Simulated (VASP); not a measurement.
CdF2: single point with r2SCAN

System: CdF2, a slab with vacuum.

```
Cd F
1.0
     3.28409    0.00000    0.00000
    -1.64205    2.84411    0.00000
     0.00000    0.00000   28.58683
Cd F
1 2
Direct
  0.33333 0.66667 0.31483
  0.66667 0.33333 0.35802
  0.66667 0.33333 0.27164
```

```yaml
Program: VASP 6.6.1
Task: single point
Functional: r2SCAN
Potentials_or_basis: VASP PAW PBE potentials, release 64 (Cd, F)
Cutoff: 520 eV
k_mesh: 12 × 12 × 1
Occupations: fermi-dirac, width 0.02 eV
Spin: no spin polarisation
```

```
Largest force          : 0.129 eV/Å
Band gap on the k mesh : 3.63 eV (least direct gap 4.06 eV)
```

Forces on the atoms (eV/Å):
```
Cd   0.000  0.000  0.000
F    0.000  0.000  0.129
F    0.000  0.000 -0.129
```

Levels at points of the mesh, in eV from the valence-band top:
```csv
k point,band 9,band 10,band 11,band 12,band 13,band 14,band 15,band 16,band 17,band 18
"(0.00, 0.00, 0.00)",-0.48,-0.48,-0.44,-0.43,-0.43,3.63,8.79,10.17,10.42,10.45
"(0.50, 0.00, 0.00)",-1.63,-1.61,-1.36,-0.14,-0.01,8.26,8.83,13.10,14.30,14.32
```

Run time: 17 min on 1 thread of Oxide Virtual Turin-like Processor, on a shared host, peak memory 0.4 GiB.

Caveat: the PAW data sets were made with another functional, which shifts forces and pressure a little.
